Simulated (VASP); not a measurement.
# AlN (R3m) in VASP: a series of runs, part 2 of 2

VASP 6.6.1. Earlier steps stand in the parts before.

### Step 3. Single point, r2SCAN

The input, POSCAR:

```
AlN
1.0
    0.8539684525      2.6839008507      2.6839008507
    2.6839008507      0.8539684525      2.6839008507
    2.6839008507      2.6839008507      0.8539684525
Al N
1 1
Direct
    0.0000000000      0.0000000000      0.0000000000
    0.7500000000      0.7500000000      0.7500000000
```

The input, INCAR.step1:

```
PREC = Accurate
ENCUT = 1460
ISMEAR = 0
SIGMA = 0.05
LREAL = False
LASPH = True
NELM = 120
NBANDS = 11
GGA = PE
ALGO = Normal
EDIFF = 1E-5
LWAVE = True
LCHARG = False
GGA_COMPAT = False
```

The input, INCAR.step2:

```
PREC = Accurate
ENCUT = 1460
EDIFF = 1E-6
ISMEAR = 0
SIGMA = 0.05
LREAL = False
LASPH = True
NELM = 120
ALGO = Normal
ISIF = 2
LWAVE = False
LCHARG = False
METAGGA = R2SCAN
LMIXTAU = True
NBANDS = 11
ISTART = 1
GGA_COMPAT = False
```

The input, KPOINTS:

```
Automatic mesh
0
Gamma
  10 10 10
```

Potentials or basis: VASP PAW PBE potentials, release 64 (Al, N_h).

Started as:

```sh
$ cat potpaw_PBE.64/Al/POTCAR potpaw_PBE.64/N_h/POTCAR > POTCAR
$ cp INCAR.step1 INCAR
$ mpirun -np 1 vasp_std > vasp.out
$ cp INCAR.step2 INCAR
$ mpirun -np 1 vasp_std > vasp.out
```

OUTCAR:

```text
PREC = Accurate
   ENCUT = 1460
   EDIFF = 1E-6
   ISMEAR = 0
   LREAL = False
   LASPH = True
   NELM = 120
   ISIF = 2
   METAGGA = R2SCAN
   ISTART = 1

 ion  position               nearest neighbor table
   1  0.000  0.000  0.000-   2 1.74   2 1.74   2 1.74
   2  0.750  0.750  0.750-   1 1.74   1 1.74   1 1.74

  LATTYP: Found a trigonal (rhomboedric) cell.
 ALAT       =     3.8904896441
 COS(alpha) =     0.7787610619

  Lattice vectors:

 A1 = (   0.8539684525,   2.6839008507,   2.6839008507)
 A2 = (   2.6839008507,   0.8539684525,   2.6839008507)
 A3 = (   2.6839008507,   2.6839008507,   0.8539684525)

Analysis of symmetry for initial positions (statically):
=====================================================================
 Subroutine PRICEL returns:
 Original cell was already a primitive cell.

 Routine SETGRP: Setting up the symmetry group for a
 trigonal (rhombohedral) supercell.

 Subroutine GETGRP returns: Found  6 space group operations
 (whereof  6 operations were pure point group operations)
 out of a pool of 12 trial point group operations.

The static configuration has the point symmetry C_3v.

Analysis of symmetry for dynamics (positions and initial velocities):
=====================================================================
 Subroutine PRICEL returns:
 Original cell was already a primitive cell.

 Routine SETGRP: Setting up the symmetry group for a
 trigonal (rhombohedral) supercell.

 Subroutine GETGRP returns: Found  6 space group operations
 (whereof  6 operations were pure point group operations)
 out of a pool of 12 trial point group operations.

The dynamic configuration has the point symmetry C_3v.

 Subroutine INISYM returns: Found  6 space group operations
 (whereof  6 operations are pure point group operations),
 and found     1 'primitive' translations

----------------------------------------------------------------------------------------

                                     Primitive cell

  volume of cell :      20.8345

  direct lattice vectors                    reciprocal lattice vectors
     0.853968452  2.683900851  2.683900851    -0.310736862  0.235731413  0.235731413
     2.683900851  0.853968452  2.683900851     0.235731413 -0.310736862  0.235731413
     2.683900851  2.683900851  0.853968452     0.235731413  0.235731413 -0.310736862

  length of vectors
     3.890489644  3.890489644  3.890489644     0.455736761  0.455736761  0.455736761

  position of ions in fractional coordinates (direct lattice)
     0.000000000  0.000000000  0.000000000
     0.750000000  0.750000000  0.750000000

  ion indices of the primitive-cell ions
   primitive index   ion index
                 1           1
                 2           2

----------------------------------------------------------------------------------------

 KPOINTS: Automatic mesh

Automatic generation of k-mesh.
 Grid dimensions read from file:
 generate k-points for:   10   10   10

 Generating k-lattice:

  Cartesian coordinates                     Fractional coordinates (reciprocal lattice)
    -0.031073686  0.023573141  0.023573141     0.100000000  0.000000000  0.000000000
     0.023573141 -0.031073686  0.023573141     0.000000000  0.100000000  0.000000000
     0.023573141  0.023573141 -0.031073686     0.000000000  0.000000000  0.100000000

  Length of vectors
     0.045573676  0.045573676  0.045573676

  Shift w.r.t. Gamma in fractional coordinates (k-lattice)
     0.000000000  0.000000000  0.000000000

 Subroutine IBZKPT returns following result:
 ===========================================

 Found    116 irreducible k-points:

 Following reciprocal coordinates:
            Coordinates               Weight
  0.000000  0.000000  0.000000      1.000000
  0.100000  0.000000  0.000000      6.000000
  0.200000  0.000000  0.000000      6.000000
  0.300000  0.000000  0.000000      6.000000
  0.400000  0.000000  0.000000      6.000000
  0.500000 -0.000000 -0.000000      3.000000
[... 16 lines left out ...]
  0.300000  0.300000  0.000000      6.000000
  0.400000  0.300000  0.000000     12.000000
 [... further k-points ...]
   k-points           NKPTS =    116   k-points in BZ     NKDIM =    116   number of bands    NBANDS=     11
   number of dos      NEDOS =    301   number of ions     NIONS =      2
   total plane-waves  NPLWV = 110592
   dimension x,y,z NGX =    48 NGY =   48 NGZ =   48
   dimension x,y,z NGXF=    96 NGYF=   96 NGZF=   96
   ions per type =               1   1
   NGX,Y,Z   is equivalent  to a cutoff of  20.51, 20.51, 20.51 a.u.
   NGXF,Y,Z  is equivalent  to a cutoff of  41.02, 41.02, 41.02 a.u.
 SYSTEM =  unknown system
   PREC   = accura    normal or accurate (medium, high low for compatibility)
   ISTART =      1    job   : 0-new  1-cont  2-samecut
   ICHARG =      0    charge: 1-file 2-atom 10-const
   ISPIN  =      1    spin polarized calculation?
   LNONCOLLINEAR =      F non collinear calculations
   LSORBIT =      F    spin-orbit coupling
   LASPH  =      T    aspherical Exc in radial PAW
   ENCUT  = 1460.0 eV 107.31 Ry   10.36 a.u.  12.12 12.12 12.12*2*pi/ulx,y,z
   NELM   =    120;   NELMIN=  2; NELMDL=  0     # of ELM steps
   EDIFF  = 0.1E-05   stopping-criterion for ELM
   LREAL  =      F    real-space projection
   EDIFFG = 0.1E-04   stopping-criterion for IOM
   NSW    =      0    number of steps for IOM
   IBRION =     -1    ionic relax: 0-MD 1-quasi-New 2-CG
   NFREE  =      0    steps in history (QN), initial steepest desc. (CG)
   ISIF   =      2    stress and relaxation
   ISYM   =      2    0-nonsym 1-usesym 2-fastsym
   POTIM  = 0.5000    time-step for ionic-motion
   TEBEG  =    0.0;   TEEND  =   0.0 temperature during run
   PSTRESS=    0.0 pullay stress
   NELECT =       8.0000    total number of electrons
   NUPDOWN=      -1.0000    fix difference up-down
   EMIN   =  10.00;   EMAX   =-10.00  energy-range for DOS
   EFERMI =   0.00;   METHOD = LEGACY
   ISMEAR =     0;   SIGMA  =   0.05  broadening in eV -4-tet -1-fermi 0-gaus
   EFERMI_NEDOS =   21; number of points for ismear=-14 and -15
   IALGO  =     38    algorithm
   IMIX   =      4    mixing-type and parameters
     AMIX     =   0.40;   BMIX     =  1.00
     AMIX_MAG =   1.60;   BMIX_MAG =  1.00
  volume/ion in A,a.u.               =      10.42        70.30
  Fermi-wavevector in a.u.,A,eV,Ry     =   1.189899  2.248583 19.263943  1.415860
  Thomas-Fermi vector in A             =   2.325996
   LORBIT       =      0    0 simple, 1 ext, 2 COOP (PROOUT), +10 PAW based schemes
   METAGGA = R2SCAN    functional components
   LHFCALC =     F    Hartree Fock is set to
   AEXX    =    0.0000 exact exchange contribution
   IVDW    =     0    specifies the selected vdW correction
   LEPSILON=     F    determine dielectric tensor
   LRPA    =     F    only Hartree local field effects (RPA)
 non-spin polarized calculation
 Gauss-broadening in eV      SIGMA  =   0.05
  energy-cutoff  :     1460.00
  volume of cell :       20.83
 maximum number of plane-waves:      2663
   NGX = 25   NGY = 25   NGZ = 25

 number of electron       8.0000000 magnetization

 Free energy of the ion-electron system (eV)
  ---------------------------------------------------
  ext. energy  EPLUGINS =         0.00000000
  ---------------------------------------------------
  free energy    TOTEN  =       -14.81620965 eV

  energy without entropy =      -14.81571699  energy(sigma->0) =      -14.81596332

 E-fermi :   7.4526     XC(G=0): -11.4223

 val. band max:        7.4047347525   @ k =   0.2000   0.1000   0.1000
 cond. band min:       7.4668004111   @ k =   0.2000   0.2000   0.2000
 fundamental gap:      0.0620656586
 Fermi energy:         7.4526392202

 k-point     1 :       0.0000    0.0000    0.0000
  band No.  band energies     occupation
      1     -10.5354      2.00000
      2       2.6484      2.00000
      3       4.8095      2.00000
      4       7.9307      0.00000
      5       7.9307      0.00000
      6      20.7039      0.00000
      7      23.4648      0.00000
      8      25.1651      0.00000
      9      25.1651      0.00000
     10      27.3246      0.00000
     11      27.3246      0.00000
[... 309 lines left out ...]
 k-point    24 :       0.4000    0.3000    0.0000
  band No.  band energies     occupation
      1      -8.0754      2.00000
      2       2.0629      2.00000
      3       3.2171      2.00000
      4       6.0994      2.00000
      5       9.3079      0.00000
      6      14.7199      0.00000
      7      18.9947      0.00000
      8      22.6992      0.00000
      9      23.2304      0.00000
     10      26.5485      0.00000
     11      29.6280      0.00000

 [... further k-points ...]

------------------------ aborting loop because EDIFF is reached ----------------------------------------

  FORCE on cell =-STRESS in cart. coord.  units (eV):
  Direction    XX          YY          ZZ          XY          YZ          ZX
  --------------------------------------------------------------------------------------
  -------------------------------------------------------------------------------------
  Total        7.1582186      7.1582186      7.1582186     -6.0865022     -6.0865022     -6.0865022
  in kB      550.4672458    550.4672458    550.4672458   -468.0522207   -468.0522207   -468.0522207
  external PRESSURE =     550.4672458 kB  Pullay stress =       0.0000000 kB

 VOLUME and BASIS-vectors are now :
 -----------------------------------------------------------------------------
  energy-cutoff  :     1460.00
  volume of cell :       20.83
      direct lattice vectors                 reciprocal lattice vectors
     0.853968452  2.683900851  2.683900851    -0.310736862  0.235731413  0.235731413
     2.683900851  0.853968452  2.683900851     0.235731413 -0.310736862  0.235731413
     2.683900851  2.683900851  0.853968452     0.235731413  0.235731413 -0.310736862

 POSITION                                       TOTAL-FORCE (eV/Angst)
 -----------------------------------------------------------------------------------
      0.00000      0.00000      0.00000         0.103013      0.103013      0.103013
      4.66633      4.66633      4.66633        -0.103013     -0.103013     -0.103013
 -----------------------------------------------------------------------------------
    total drift:                               -0.000073     -0.000073     -0.000073

  FREE ENERGIE OF THE ION-ELECTRON SYSTEM (eV)
  ---------------------------------------------------
  free  energy   TOTEN  =       -14.8162096461 eV

  energy  without entropy=      -14.8157169896  energy(sigma->0) =      -14.81596332
```

It took 6.3 min on 1 thread of Intel Xeon Platinum 8488C (Sapphire Rapids), shared host; peak memory 0.43 GiB.

What came out:

| Property | Result |
| --- | --- |
| Free energy | -14.8162 eV |
| Pressure | 55.0 GPa |
| Largest force | 0.178 eV/Å |
| Band gap on the k mesh | zero (bands 4 and 5 overlap by 0.83 eV) |

Forces on the atoms (eV/Å):
```
Al   0.103  0.103  0.103
N   -0.103 -0.103 -0.103
```

Stress tensor (GPa, compression positive):
```
 55.05 -46.81 -46.81
-46.81  55.05 -46.81
-46.81 -46.81  55.05
```

Levels at points of the mesh, in eV from the Fermi level:
| k point | band 1 | band 2 | band 3 | band 4 | band 5 | band 6 | band 7 | band 8 |
| --- | --- | --- | --- | --- | --- | --- | --- | --- |
| (0.00, 0.00, 0.00) | -17.99 | -4.80 | -2.64 | 0.48 | 0.48 | 13.25 | 16.01 | 17.71 |
| (0.50, 0.00, 0.00) | -14.81 | -7.16 | -2.69 | -0.95 | 3.13 | 4.18 | 10.24 | 13.90 |
| (0.50, 0.50, 0.00) | -14.71 | -6.80 | -3.70 | -1.05 | 1.02 | 7.34 | 10.77 | 15.50 |
| (0.50, 0.50, 0.50) | -17.56 | -8.63 | 0.47 | 0.47 | 3.78 | 11.28 | 14.97 | 16.92 |

Caveat: the cell stands under pressure; the PAW data sets were made with another functional, which shifts forces and pressure a little.

The gap in the log of VASP goes by the Fermi energy; the results here count the filled bands.